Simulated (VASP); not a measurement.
# B6P6H (a cell with a defect) in VASP: further runs

Runs on B6P6H (a cell with a defect). Level: PBEsol. Tasks: single point.

All numbers are computed with VASP 6.6.1; they aren't measurements. Logs are shortened: lines on timing, memory, paths and dates and some standing lists are left out, and cuts for length are marked.

## Step 1: The cell of the first run

The cell holds a defect, 13 atoms: a = 5.274 Å, b = 5.507 Å, c = 5.507 Å, α = 120.00°, β = 90.00°, γ = 90.00°.

## Step 2: Single point, PBEsol

File INCAR:

```
SYSTEM = B6P6H
PREC = Accurate
ENCUT = 420
EDIFF = 1E-6
ISMEAR = 0
SIGMA = 0.05
LREAL = .False.
LASPH = .True.
NELM = 120
ALGO = Normal
ISIF = 2
LWAVE = .False.
LCHARG = .True.
GGA = PS
LELF = .True.
LVHAR = .True.
NELECT = 48.0
NBANDS = 36
GGA_COMPAT = .False.
```

File KPOINTS:

```
regular mesh
0
Gamma
  4 6 6
  0 0 0
```

File POSCAR:

```
B6P6H
1.0
    0.0000000000      0.0000000000      5.2744374064
    4.7689499976     -2.7533545648      0.0000000000
    0.0000000000      5.5067091297      0.0000000000
B P H
6 6 1
Direct
    0.5004522514      0.3333333333      0.3333333333
    0.5004522514      0.0000000000      0.6666666667
    0.5004522514      0.6666666667      1.0000000000
    0.0004522514      1.0000000000      0.3333333333
    0.0004522514      0.6666666667      0.6666666667
    0.0004522514      0.3333333333      1.0000000000
    0.8745477486      0.3333333333      0.3333333333
    0.8745477486      0.0000000000      0.6666666667
    0.8745477486      0.6666666667      1.0000000000
    0.3745477486      1.0000000000      0.3333333333
    0.3745477486      0.6666666667      0.6666666667
    0.3745477486      0.3333333333      1.0000000000
   -0.6662144153      1.1388888889      0.1944444444
```

Potentials or basis: VASP PAW PBE potentials, release 64 (B, P, H).

The run is started by

```sh
cat potpaw_PBE.64/B/POTCAR potpaw_PBE.64/P/POTCAR potpaw_PBE.64/H/POTCAR > POTCAR
mpirun -np 1 vasp_std > vasp.out
```

OUTCAR:

```text
SYSTEM = B6P6H
   PREC = Accurate
   ENCUT = 420
   EDIFF = 1E-6
   ISMEAR = 0
   LREAL = .False.
   LASPH = .True.
   NELM = 120
   ISIF = 2
   GGA = PS
   NELECT = 48.0

 ion  position               nearest neighbor table
   1  0.500  0.333  0.333-  13 1.30  10 1.95  12 1.95  11 1.95   7 1.97
   2  0.500  0.000  0.667-  11 1.95  12 1.95  10 1.95   8 1.97
   3  0.500  0.667  0.000-  11 1.95  10 1.95  12 1.95   9 1.97
   4  0.000  0.000  0.333-   7 1.95   9 1.95   8 1.95  10 1.97
   5  0.000  0.667  0.667-   8 1.95   9 1.95   7 1.95  11 1.97
   6  0.000  0.333  0.000-   7 1.95   8 1.95   9 1.95  12 1.97
   7  0.875  0.333  0.333-   4 1.95   6 1.95   5 1.95   1 1.97
   8  0.875  0.000  0.667-   5 1.95   6 1.95   4 1.95   2 1.97
   9  0.875  0.667  0.000-   5 1.95   4 1.95   6 1.95   3 1.97
  10  0.375  0.000  0.333-  13 1.34   1 1.95   3 1.95   2 1.95   4 1.97
  11  0.375  0.667  0.667-   2 1.95   3 1.95   1 1.95   5 1.97
  12  0.375  0.333  0.000-  13 1.87   1 1.95   2 1.95   3 1.95   6 1.97
  13  0.334  0.139  0.194-   1 1.30  10 1.34  12 1.87

  LATTYP: Found a hexagonal cell.
 ALAT       =     5.5067091297
 C/A-ratio  =     0.9578202302

  Lattice vectors:

 A1 = (   4.7689499976,  -2.7533545648,   0.0000000000)
 A2 = (   0.0000000000,   5.5067091297,   0.0000000000)
 A3 = (   0.0000000000,   0.0000000000,   5.2744374064)

Analysis of symmetry for initial positions (statically):
=====================================================================
 Subroutine PRICEL returns:
 Original cell was already a primitive cell.

 Routine SETGRP: Setting up the symmetry group for a
 hexagonal supercell.

 Subroutine GETGRP returns: Found  1 space group operations
 (whereof  1 operations were pure point group operations)
 out of a pool of 24 trial point group operations.

The static configuration has the point symmetry C_1 .

Analysis of symmetry for dynamics (positions and initial velocities):
=====================================================================
 Subroutine PRICEL returns:
 Original cell was already a primitive cell.

 Routine SETGRP: Setting up the symmetry group for a
 hexagonal supercell.

 Subroutine GETGRP returns: Found  1 space group operations
 (whereof  1 operations were pure point group operations)
 out of a pool of 24 trial point group operations.

The dynamic configuration has the point symmetry C_1 .

 Subroutine INISYM returns: Found  1 space group operations
[... 131 lines left out ...]
   NUPDOWN=      -1.0000    fix difference up-down
   EMIN   =  10.00;   EMAX   =-10.00  energy-range for DOS
   EFERMI =   0.00;   METHOD = LEGACY
   ISMEAR =     0;   SIGMA  =   0.05  broadening in eV -4-tet -1-fermi 0-gaus
   EFERMI_NEDOS =   21; number of points for ismear=-14 and -15
   IALGO  =     38    algorithm
   IMIX   =      4    mixing-type and parameters
     AMIX     =   0.40;   BMIX     =  1.00
     AMIX_MAG =   1.60;   BMIX_MAG =  1.00
  volume/ion in A,a.u.               =      10.65        71.90
  Fermi-wavevector in a.u.,A,eV,Ry     =   1.149895  2.172987 17.990423  1.322259
  Thomas-Fermi vector in A             =   2.286562
   LORBIT       =      0    0 simple, 1 ext, 2 COOP (PROOUT), +10 PAW based schemes
   GGA     = PS    functional components
   LHFCALC =     F    Hartree Fock is set to
   AEXX    =    0.0000 exact exchange contribution
   IVDW    =     0    specifies the selected vdW correction
   LEPSILON=     F    determine dielectric tensor
   LRPA    =     F    only Hartree local field effects (RPA)
 non-spin polarized calculation
 Gauss-broadening in eV      SIGMA  =   0.05
  energy-cutoff  :      420.00
  volume of cell :      138.51
 maximum number of plane-waves:      2734
   NGX = 17   NGY = 19   NGZ = 19

 number of electron      47.9999997 magnetization

 Free energy of the ion-electron system (eV)
  ---------------------------------------------------
  ext. energy  EPLUGINS =         0.00000000
  ---------------------------------------------------
  free energy    TOTEN  =       -90.36270329 eV

  energy without entropy =      -90.36268948  energy(sigma->0) =      -90.36269639

 E-fermi :   8.0328     XC(G=0): -11.0827

 val. band max:        7.9413448158   @ k =   0.0000   0.0000   0.0000
 cond. band min:       8.1242630514   @ k =   0.0000   0.5000   0.5000
 fundamental gap:      0.1829182356
 Fermi energy:         8.0328020583

 k-point     1 :       0.0000    0.0000    0.0000
  band No.  band energies     occupation
      1      -8.7233      2.00000
      2      -5.7352      2.00000
      3      -4.2072      2.00000
      4      -3.7828      2.00000
      5      -3.5183      2.00000
      6      -3.2957      2.00000
[... 925 lines left out ...]
     35      13.1622      0.00000
     36      13.2491      0.00000

 [... further k-points ...]

------------------------ aborting loop because EDIFF is reached ----------------------------------------

  FORCE on cell =-STRESS in cart. coord.  units (eV):
  Direction    XX          YY          ZZ          XY          YZ          ZX
  --------------------------------------------------------------------------------------
  -------------------------------------------------------------------------------------
  Total       -7.1786751     -3.6183326     -9.5617910     -3.6899775      0.2428976     -0.2825741
  in kB      -83.0355054    -41.8531375   -110.6009308    -42.6818513      2.8095885     -3.2685251
  external PRESSURE =     -78.4965246 kB  Pullay stress =       0.0000000 kB

 VOLUME and BASIS-vectors are now :
 -----------------------------------------------------------------------------
  energy-cutoff  :      420.00
  volume of cell :      138.51
      direct lattice vectors                 reciprocal lattice vectors
     0.000000000  0.000000000  5.274437406     0.000000000  0.000000000  0.189593680
     4.768949998 -2.753354565  0.000000000     0.209689764  0.000000000  0.000000000
     0.000000000  5.506709130  0.000000000     0.104844882  0.181596663  0.000000000

 POSITION                                       TOTAL-FORCE (eV/Angst)
 -----------------------------------------------------------------------------------
      1.58965      0.91778      2.63960         1.524389     -0.285272      1.116079
      0.00000      3.67114      2.63960         0.367558      0.339421      0.625459
      3.17930     -1.83557      2.63960         0.147272     -0.030115      0.466033
      0.00000      1.83557      0.00239        -0.046433      0.050236     -0.465344
      3.17930      1.83557      0.00239         0.071082      0.064671     -0.396952
      1.58965     -0.91778      0.00239        -0.016974      0.009722     -0.253623
      1.58965      0.91778      4.61275        -0.314826     -0.095511      0.215612
      0.00000      3.67114      4.61275         0.015519      0.005986      0.237358
      3.17930     -1.83557      4.61275        -0.026277     -0.005821      0.239262
      0.00000      1.83557      1.97553        -3.936286      4.567915     -0.011021
      3.17930      1.83557      1.97553        -0.282323     -0.078902     -0.703354
      1.58965     -0.91778      1.97553         0.577576     -1.351394     -0.374728
      0.66235      0.68834      1.76053         1.919723     -3.190935     -0.694780
 -----------------------------------------------------------------------------------
    total drift:                                0.000040      0.000033     -0.000041

  FREE ENERGIE OF THE ION-ELECTRON SYSTEM (eV)
  ---------------------------------------------------
  free  energy   TOTEN  =       -90.3627032881 eV

  energy  without entropy=      -90.3626894822  energy(sigma->0) =      -90.36269639
```

OSZICAR:

```text
N       E                     dE             d eps       ncg     rms          rms(c)
DAV:   1     0.102532652510E+03    0.10253E+03   -0.18573E+04  5472   0.100E+03
DAV:   2    -0.852866307957E+02   -0.18782E+03   -0.17624E+03  7124   0.189E+02
DAV:   3    -0.941788836170E+02   -0.88923E+01   -0.87889E+01  7144   0.396E+01
DAV:   4    -0.942968041562E+02   -0.11792E+00   -0.11754E+00  7040   0.526E+00
DAV:   5    -0.942992594642E+02   -0.24553E-02   -0.24523E-02  6964   0.669E-01    0.183E+01
DAV:   6    -0.910189962343E+02    0.32803E+01   -0.53518E+00  6260   0.857E+00    0.998E+00
DAV:   7    -0.904021987541E+02    0.61680E+00   -0.16419E+00  6924   0.487E+00    0.260E+00
DAV:   8    -0.903622697826E+02    0.39929E-01   -0.15482E-01  6616   0.172E+00    0.804E-01
DAV:   9    -0.903624347282E+02   -0.16495E-03   -0.76325E-03  6896   0.390E-01    0.337E-01
DAV:  10    -0.903626581676E+02   -0.22344E-03   -0.71441E-04  6600   0.124E-01    0.737E-02
DAV:  11    -0.903626976811E+02   -0.39513E-04   -0.60171E-05  7080   0.381E-02    0.312E-02
DAV:  12    -0.903627011181E+02   -0.34370E-05   -0.76940E-06  6908   0.139E-02    0.121E-02
DAV:  13    -0.903627033130E+02   -0.21949E-05   -0.34093E-06  5596   0.854E-03    0.322E-03
DAV:  14    -0.903627032881E+02    0.24856E-07   -0.12484E-07  3540   0.194E-03
   1 F= -.90362703E+02 E0= -.90362696E+02  d E =-.138059E-04
```

stdout:

```text
POSCAR found type information on POSCAR B P H
 POSCAR found :  3 types and      13 ions
 scaLAPACK will be used
 -----------------------------------------------------------------------------
|                                                                             |
|                                                                             |
|     You enforced a specific xc type in the INCAR file but a different       |
|     I HOPE YOU KNOW WHAT YOU ARE DOING!                                     |
|                                                                             |
 -----------------------------------------------------------------------------

 LDA part: xc-table for (Slater+PW92), standard interpolation
 POSCAR, INCAR and KPOINTS ok, starting setup
 FFT: planning ... GRIDC
 FFT: planning ... GRID_SOFT
 FFT: planning ... GRID
 WAVECAR not read
 entering main loop
 the old and the new charge density differ
 old charge density:    49.00000 new   48.00000
    0.183E+01
```

It took 5 min on 1 thread of AMD EPYC 9755, shared host; peak memory 0.32 GiB.

Results:

```
Free energy   : -90.3627 eV
Largest force : 6.030 eV/Å
```

Forces on the atoms (eV/Å):
```
B    1.524 -0.285  1.116
B    0.368  0.339  0.625
B    0.147 -0.030  0.466
B   -0.046  0.050 -0.465
B    0.071  0.065 -0.397
B   -0.017  0.010 -0.254
P   -0.315 -0.096  0.216
P    0.016  0.006  0.237
P   -0.026 -0.006  0.239
P   -3.936  4.568 -0.011
P   -0.282 -0.079 -0.703
P    0.578 -1.351 -0.375
H    1.920 -3.191 -0.695
```

Levels at points of the mesh, in eV from the Fermi level:
```
           k point  band 22  band 23  band 24  band 25  band 26  band 27
(0.00, 0.00, 0.00)    -0.64    -0.30    -0.09     0.17     0.87     1.96
(0.50, 0.00, 0.00)    -1.77    -1.11    -1.10     1.39     2.77     2.96
(0.00, 0.50, 0.00)    -2.29    -2.19    -2.14     0.63     1.63     2.96
(0.00, 0.00, 0.50)    -2.26    -2.16    -2.09     0.86     1.70     2.73
(0.00, 0.50, 0.50)    -2.29    -2.23    -2.19     0.09     2.56     2.86
(0.50, 0.50, 0.00)    -3.44    -3.43    -3.27     1.11     1.89     2.43
(0.50, 0.00, 0.50)    -3.44    -3.41    -3.27     1.36     1.62     2.37
(0.50, 0.50, 0.50)    -3.46    -3.41    -3.28     0.47     2.17     2.41
```

Caveat: the cell carries a net charge on a neutralising background, which shifts energy and pressure; the cell is charged against a uniform background, so pressure and absolute levels hang on convention; the PAW data sets were made with another functional, which shifts forces and pressure a little.

## Step 3: Single point, PBEsol

File INCAR:

```
SYSTEM = B6P6H
  PREC = Accurate
  ENCUT = 420
  EDIFF = 1E-6
  ISMEAR = 0
  SIGMA = 0.05
  LREAL = .False.
  LASPH = .True.
  NELM = 120
  ALGO = Normal
  ISIF = 2
  LWAVE = .False.
  LCHARG = .True.
  GGA = PS
  LELF = .True.
  LVHAR = .True.
  NELECT = 48.0
  NBANDS = 36
  GGA_COMPAT = .False.
```

File KPOINTS:

```
Automatic mesh
0
Gamma
  4 6 6
  0 0 0
```

POSCAR: that of step 2 with these lines changed.

```diff
@@ -20,2 +20,2 @@
     0.3745477486      0.3333333333      1.0000000000
-   -0.6662144153      1.1388888889      0.1944444444
+   -0.2495477486      1.0555555556      0.2777777778
```

Potentials or basis: VASP PAW PBE potentials, release 64 (B, P, H).

The run is started by

```sh
cat potpaw_PBE.64/B/POTCAR potpaw_PBE.64/P/POTCAR potpaw_PBE.64/H/POTCAR > POTCAR
mpirun -np 1 vasp_std > vasp.out
```

Wall time 4.7 min (1 thread of AMD EPYC 9755, shared host); peak memory 0.31 GiB.

Results (log left out):

| Item | Value |
| --- | --- |
| Free energy | -90.7219 eV |
| Largest force | 2.540 eV/Å |

Forces in eV/Å, atoms in the order of the input:
```
B    0.045 -0.106 -0.606
B    0.013  0.028 -0.303
B   -0.045 -0.045 -0.300
B   -0.661  0.612  0.212
B    0.035  0.409  0.231
B   -0.290  0.110  0.213
P    2.201 -1.121  0.593
P   -0.071  0.171 -0.170
P   -0.850 -0.162 -0.039
P   -0.076 -0.003 -0.298
P    0.002  0.095  0.149
P   -0.051 -0.023  0.134
H   -0.251  0.036  0.185
```

Levels at points of the mesh, in eV from the Fermi level:
| k point | band 20 | band 21 | band 22 | band 23 | band 24 | band 25 | band 26 | band 27 | band 28 | band 29 |
| --- | --- | --- | --- | --- | --- | --- | --- | --- | --- | --- |
| (0.00, 0.00, 0.00) | -2.51 | -2.29 | -0.64 | -0.22 | -0.10 | 0.26 | 0.73 | 2.08 | 2.55 | 2.57 |
| (0.50, 0.00, 0.00) | -2.85 | -1.94 | -1.63 | -1.29 | -1.24 | 0.43 | 2.82 | 3.10 | 3.12 | 3.21 |
| (0.00, 0.50, 0.00) | -2.48 | -2.43 | -2.39 | -2.32 | -2.20 | 0.20 | 2.54 | 2.90 | 3.25 | 3.50 |
| (0.00, 0.00, 0.50) | -2.73 | -2.41 | -2.39 | -2.19 | -2.13 | 0.70 | 2.15 | 2.70 | 3.22 | 3.51 |
| (0.00, 0.50, 0.50) | -2.52 | -2.50 | -2.38 | -2.32 | -2.18 | 0.68 | 1.87 | 2.92 | 3.38 | 3.50 |
| (0.50, 0.50, 0.00) | -3.75 | -3.62 | -3.48 | -3.44 | -3.43 | 0.42 | 2.07 | 2.12 | 2.48 | 3.21 |
| (0.50, 0.00, 0.50) | -3.70 | -3.63 | -3.50 | -3.44 | -3.40 | 0.53 | 1.80 | 2.17 | 2.49 | 3.21 |
| (0.50, 0.50, 0.50) | -3.74 | -3.63 | -3.48 | -3.44 | -3.42 | 0.68 | 1.73 | 2.16 | 2.52 | 3.19 |

Caveat: the cell carries a net charge on a neutralising background, which shifts energy and pressure; the cell is charged against a uniform background, so pressure and absolute levels hang on convention; the PAW data sets were made with another functional, which shifts forces and pressure a little.
